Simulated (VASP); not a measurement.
Mg2FeH6, 9 atoms in the cell. Symmetry: Fm-3m, No. 225, cubic system. The conventional cell has a = 6.430 Å, b = 6.430 Å, c = 6.430 Å, α = 90.00°, β = 90.00°, γ = 90.00°. Mg (site symmetry -43m) has 12 H at 2.27 Å and 4 Fe at 2.78 Å within 3.0 Å. Within 2.1 Å of Fe (site symmetry m-3m) lie 6 H at 1.55 Å. Within 2.1 Å of H (site symmetry 4mm) lie 1 Fe at 1.55 Å. 

```yaml
Program: VASP 6.6.1
Task: single point
Functional: LDA
Potentials_or_basis: VASP PAW LDA potentials, release 64 (Mg, Fe, H)
Cutoff: 600 eV
k_mesh: 8 × 8 × 8
Occupations: gaussian, width 0.02 eV
Spin: no spin polarisation
Dipole_correction: no
Further_INCAR_settings: ALGO = Normal; EDIFF = 1e-06; NBANDS = 19
```

Potentials or basis: VASP PAW LDA potentials, release 64 (Mg, Fe, H).

The run is started by

```console
$ cat potpaw_LDA.64/Mg/POTCAR potpaw_LDA.64/Fe/POTCAR potpaw_LDA.64/H/POTCAR > POTCAR
$ mpirun -np 1 vasp_std > vasp.out
```

Hardware: 1 thread of Intel(R) Xeon(R) Processor (Emerald Rapids), on a shared host.

Task: Estimate the wall time of this run.

Result: Run time: 59 s on 1 thread of Intel(R) Xeon(R) Processor (Emerald Rapids) (shared host), peak memory 0.2 GiB. Counts: scf iterations 15, k points 29.
